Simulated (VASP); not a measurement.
# GaP (F-43m) in VASP: single point with LDA

Aim: the single point of GaP with LDA.

All numbers are computed with VASP 6.6.1; they aren't measurements. Logs are shortened: lines on timing, memory, paths and dates and some standing lists are left out, and cuts for length are marked.

### Step 1. The cell of the first run

It takes space group F-43m (No. 216, cubic). Conventional cell: a = 5.391 Å, b = 5.391 Å, c = 5.391 Å, α = 90.00°, β = 90.00°, γ = 90.00°. Within 3.1 Å of Ga (site symmetry -43m) lie 4 P at 2.33 Å. Within 3.1 Å of P (site symmetry -43m) lie 4 Ga at 2.33 Å.

### Step 2. Single point, LDA

File INCAR:

```
SYSTEM = GaP
ALGO = Normal
EDIFF = 1E-6
ENCUT = 500
GGA = CA
GGA_COMPAT = .False.
ISIF = 2
ISMEAR = 0
LASPH = .True.
LCHARG = .True.
LELF = .True.
LREAL = .False.
LVHAR = .True.
LWAVE = .False.
NBANDS = 16
NELM = 120
PREC = Accurate
SIGMA = 0.02
```

File KPOINTS:

```
k-points
0
Gamma
  10 10 10
  0 0 0
```

File POSCAR:

```
GaP
1.0
    0.0000000000      2.6956550373      2.6956550373
    2.6956550373      0.0000000000      2.6956550373
    2.6956550373      2.6956550373      0.0000000000
Ga P
1 1
Direct
    0.0000000000      0.0000000000      0.0000000000
    0.2500000000      0.2500000000      0.2500000000
```

Potentials or basis: VASP PAW LDA potentials, release 64 (Ga_d, P).

Started as:

```sh
> cat potpaw_LDA.64/Ga_d/POTCAR potpaw_LDA.64/P/POTCAR > POTCAR
> mpirun -np 1 vasp_std > vasp.out
```

OUTCAR:

```text
SYSTEM = GaP
   EDIFF = 1E-6
   ENCUT = 500
   GGA = CA
   ISIF = 2
   ISMEAR = 0
   LASPH = .True.
   LREAL = .False.
   NELM = 120
   PREC = Accurate

 ion  position               nearest neighbor table
   1  0.000  0.000  0.000-   2 2.33   2 2.33   2 2.33   2 2.33
   2  0.250  0.250  0.250-   1 2.33   1 2.33   1 2.33   1 2.33

  LATTYP: Found a face centered cubic cell.
 ALAT       =     5.3913100746

  Lattice vectors:

 A1 = (   0.0000000000,   2.6956550373,   2.6956550373)
 A2 = (   2.6956550373,   0.0000000000,   2.6956550373)
 A3 = (   2.6956550373,   2.6956550373,   0.0000000000)

Analysis of symmetry for initial positions (statically):
=====================================================================
 Subroutine PRICEL returns:
 Original cell was already a primitive cell.

 Routine SETGRP: Setting up the symmetry group for a
 face centered cubic supercell.

 Subroutine GETGRP returns: Found 24 space group operations
 (whereof 24 operations were pure point group operations)
 out of a pool of 48 trial point group operations.

The static configuration has the point symmetry T_d .

Analysis of symmetry for dynamics (positions and initial velocities):
=====================================================================
 Subroutine PRICEL returns:
 Original cell was already a primitive cell.

 Routine SETGRP: Setting up the symmetry group for a
 face centered cubic supercell.

 Subroutine GETGRP returns: Found 24 space group operations
 (whereof 24 operations were pure point group operations)
 out of a pool of 48 trial point group operations.

The dynamic configuration has the point symmetry T_d .

 Subroutine INISYM returns: Found 24 space group operations
 (whereof 24 operations are pure point group operations),
 and found     1 'primitive' translations

----------------------------------------------------------------------------------------

                                     Primitive cell

  volume of cell :      39.1763

  direct lattice vectors                    reciprocal lattice vectors
     0.000000000  2.695655037  2.695655037    -0.185483674  0.185483674  0.185483674
     2.695655037  0.000000000  2.695655037     0.185483674 -0.185483674  0.185483674
     2.695655037  2.695655037  0.000000000     0.185483674  0.185483674 -0.185483674

  length of vectors
     3.812231913  3.812231913  3.812231913     0.321267147  0.321267147  0.321267147

  position of ions in fractional coordinates (direct lattice)
     0.000000000  0.000000000  0.000000000
     0.250000000  0.250000000  0.250000000

  ion indices of the primitive-cell ions
   primitive index   ion index
                 1           1
                 2           2

----------------------------------------------------------------------------------------

 KPOINTS: k-points

Automatic generation of k-mesh.
 Grid dimensions read from file:
 generate k-points for:   10   10   10

 Generating k-lattice:

  Cartesian coordinates                     Fractional coordinates (reciprocal lattice)
    -0.018548367  0.018548367  0.018548367     0.100000000  0.000000000  0.000000000
     0.018548367 -0.018548367  0.018548367     0.000000000  0.100000000  0.000000000
     0.018548367  0.018548367 -0.018548367     0.000000000  0.000000000  0.100000000

  Length of vectors
     0.032126715  0.032126715  0.032126715

  Shift w.r.t. Gamma in fractional coordinates (k-lattice)
     0.000000000  0.000000000  0.000000000

 Subroutine IBZKPT returns following result:
 ===========================================

 Found     47 irreducible k-points:

 Following reciprocal coordinates:
            Coordinates               Weight
  0.000000  0.000000  0.000000      1.000000
  0.100000  0.000000  0.000000      8.000000
  0.200000  0.000000  0.000000      8.000000
  0.300000  0.000000  0.000000      8.000000
  0.400000  0.000000  0.000000      8.000000
  0.500000  0.000000  0.000000      4.000000
[... 16 lines left out ...]
  0.300000  0.300000  0.000000      6.000000
  0.400000  0.300000  0.000000     24.000000
 [... further k-points ...]
   k-points           NKPTS =     47   k-points in BZ     NKDIM =     47   number of bands    NBANDS=     16
   number of dos      NEDOS =    301   number of ions     NIONS =      2
   total plane-waves  NPLWV =  21952
   dimension x,y,z NGX =    28 NGY =   28 NGZ =   28
   dimension x,y,z NGXF=    56 NGYF=   56 NGZF=   56
   ions per type =               1   1
   NGX,Y,Z   is equivalent  to a cutoff of  12.21, 12.21, 12.21 a.u.
   NGXF,Y,Z  is equivalent  to a cutoff of  24.42, 24.42, 24.42 a.u.
 SYSTEM =  GaP
   PREC   = accura    normal or accurate (medium, high low for compatibility)
   ISTART =      0    job   : 0-new  1-cont  2-samecut
   ICHARG =      2    charge: 1-file 2-atom 10-const
   ISPIN  =      1    spin polarized calculation?
   LNONCOLLINEAR =      F non collinear calculations
   LSORBIT =      F    spin-orbit coupling
   LASPH  =      T    aspherical Exc in radial PAW
   ENCUT  =  500.0 eV  36.75 Ry    6.06 a.u.   6.95  6.95  6.95*2*pi/ulx,y,z
   NELM   =    120;   NELMIN=  2; NELMDL= -5     # of ELM steps
   EDIFF  = 0.1E-05   stopping-criterion for ELM
   LREAL  =      F    real-space projection
   EDIFFG = 0.1E-04   stopping-criterion for IOM
   NSW    =      0    number of steps for IOM
   IBRION =     -1    ionic relax: 0-MD 1-quasi-New 2-CG
   NFREE  =      0    steps in history (QN), initial steepest desc. (CG)
   ISIF   =      2    stress and relaxation
   ISYM   =      2    0-nonsym 1-usesym 2-fastsym
   POTIM  = 0.5000    time-step for ionic-motion
   TEBEG  =    0.0;   TEEND  =   0.0 temperature during run
   PSTRESS=    0.0 pullay stress
   NELECT =      18.0000    total number of electrons
   NUPDOWN=      -1.0000    fix difference up-down
   EMIN   =  10.00;   EMAX   =-10.00  energy-range for DOS
   EFERMI =   0.00;   METHOD = LEGACY
   ISMEAR =     0;   SIGMA  =   0.02  broadening in eV -4-tet -1-fermi 0-gaus
   EFERMI_NEDOS =   21; number of points for ismear=-14 and -15
   IALGO  =     38    algorithm
   IMIX   =      4    mixing-type and parameters
     AMIX     =   0.40;   BMIX     =  1.00
     AMIX_MAG =   1.60;   BMIX_MAG =  1.00
  volume/ion in A,a.u.               =      19.59       132.19
  Fermi-wavevector in a.u.,A,eV,Ry     =   1.263256  2.387208 21.712389  1.595816
  Thomas-Fermi vector in A             =   2.396622
   LORBIT       =      0    0 simple, 1 ext, 2 COOP (PROOUT), +10 PAW based schemes
   GGA     = CA    functional components
   LHFCALC =     F    Hartree Fock is set to
   AEXX    =    0.0000 exact exchange contribution
   IVDW    =     0    specifies the selected vdW correction
   LEPSILON=     F    determine dielectric tensor
   LRPA    =     F    only Hartree local field effects (RPA)
 non-spin polarized calculation
 Gauss-broadening in eV      SIGMA  =   0.02
  energy-cutoff  :      500.00
  volume of cell :       39.18
 maximum number of plane-waves:      1010
   NGX = 13   NGY = 13   NGZ = 13

 number of electron      17.9999998 magnetization

 Free energy of the ion-electron system (eV)
  ---------------------------------------------------
  ext. energy  EPLUGINS =         0.00000000
  ---------------------------------------------------
  free energy    TOTEN  =       -10.45298300 eV

  energy without entropy =      -10.45298300  energy(sigma->0) =      -10.45298300

 E-fermi :   4.9856     XC(G=0): -10.3111

 val. band max:        4.8471161954   @ k =   0.0000   0.0000   0.0000
 cond. band min:       6.2480819070   @ k =   0.4000   0.4000   0.0000
 fundamental gap:      1.4009657116
 Fermi energy:         4.9855526245

 k-point     1 :       0.0000    0.0000    0.0000
  band No.  band energies     occupation
      1      -9.9172      2.00000
      2      -9.9172      2.00000
      3      -9.9172      2.00000
      4      -9.8088      2.00000
      5      -9.8088      2.00000
      6      -7.9131      2.00000
[... 8 lines left out ...]
     15      14.6919      0.00000
     16      14.6919      0.00000

 k-point     2 :       0.1000    0.0000    0.0000
  band No.  band energies     occupation
      1      -9.9268      2.00000
      2      -9.9138      2.00000
      3      -9.9138      2.00000
      4      -9.8089      2.00000
      5      -9.8089      2.00000
      6      -7.7774      2.00000
[... 8 lines left out ...]
     15      14.1766      0.00000
     16      14.1766      0.00000

 k-point     3 :       0.2000    0.0000    0.0000
  band No.  band energies     occupation
      1      -9.9502      2.00000
      2      -9.9055      2.00000
      3      -9.9055      2.00000
      4      -9.8084      2.00000
      5      -9.8084      2.00000
      6      -7.3833      2.00000
[... 8 lines left out ...]
     15      13.7246      0.00000
     16      14.8089      0.00000

 k-point     4 :       0.3000    0.0000    0.0000
  band No.  band energies     occupation
      1      -9.9765      2.00000
      2      -9.8971      2.00000
      3      -9.8971      2.00000
      4      -9.8060      2.00000
      5      -9.8060      2.00000
      6      -6.7766      2.00000
[... 8 lines left out ...]
     15      14.1492      0.00000
     16      14.4259      0.00000
[... 324 lines left out ...]
 k-point    22 :      -0.2000    0.2000    0.0000
  band No.  band energies     occupation
      1      -9.9821      2.00000
      2      -9.8914      2.00000
      3      -9.8908      2.00000
      4      -9.8128      2.00000
      5      -9.8043      2.00000
      6      -6.5702      2.00000
[... 8 lines left out ...]
     15      16.1912      0.00000
     16      16.9436      0.00000

 k-point    23 :       0.3000    0.3000    0.0000
  band No.  band energies     occupation
      1     -10.0059      2.00000
      2      -9.8712      2.00000
      3      -9.8712      2.00000
      4      -9.8337      2.00000
      5      -9.7930      2.00000
      6      -6.3866      2.00000
[... 8 lines left out ...]
     15      16.0551      0.00000
     16      18.6636      0.00000

 k-point    24 :       0.4000    0.3000    0.0000
  band No.  band energies     occupation
      1     -10.0184      2.00000
      2      -9.8650      2.00000
      3      -9.8625      2.00000
      4      -9.8367      2.00000
      5      -9.7907      2.00000
      6      -5.8350      2.00000
[... 8 lines left out ...]
     15      16.7278      0.00000
     16      18.6882      0.00000

 [... further k-points ...]

------------------------ aborting loop because EDIFF is reached ----------------------------------------

  FORCE on cell =-STRESS in cart. coord.  units (eV):
  Direction    XX          YY          ZZ          XY          YZ          ZX
  --------------------------------------------------------------------------------------
  -------------------------------------------------------------------------------------
  Total        0.0182988      0.0182988      0.0182988      0.0000000      0.0000000      0.0000000
  in kB        0.7483583      0.7483583      0.7483583      0.0000000      0.0000000      0.0000000
  external PRESSURE =       0.7483583 kB  Pullay stress =       0.0000000 kB

 VOLUME and BASIS-vectors are now :
 -----------------------------------------------------------------------------
  energy-cutoff  :      500.00
  volume of cell :       39.18
      direct lattice vectors                 reciprocal lattice vectors
     0.000000000  2.695655037  2.695655037    -0.185483674  0.185483674  0.185483674
     2.695655037  0.000000000  2.695655037     0.185483674 -0.185483674  0.185483674
     2.695655037  2.695655037  0.000000000     0.185483674  0.185483674 -0.185483674

 POSITION                                       TOTAL-FORCE (eV/Angst)
 -----------------------------------------------------------------------------------
      0.00000      0.00000      0.00000         0.000000      0.000000      0.000000
      1.34783      1.34783      1.34783        -0.000000     -0.000000     -0.000000
 -----------------------------------------------------------------------------------
    total drift:                                0.000000      0.000000      0.000000

  FREE ENERGIE OF THE ION-ELECTRON SYSTEM (eV)
  ---------------------------------------------------
  free  energy   TOTEN  =       -10.4529829967 eV

  energy  without entropy=      -10.4529829967  energy(sigma->0) =      -10.45298300
```

Wall time 34 s (1 thread of Intel Xeon (Emerald Rapids), shared host); peak memory 0.15 GiB.

What came out:

```yaml
Free_energy: -10.4530 eV
Pressure: 0.1 GPa
Band_gap_on_the_k_mesh: 1.40 eV (least direct gap 1.91 eV)
```
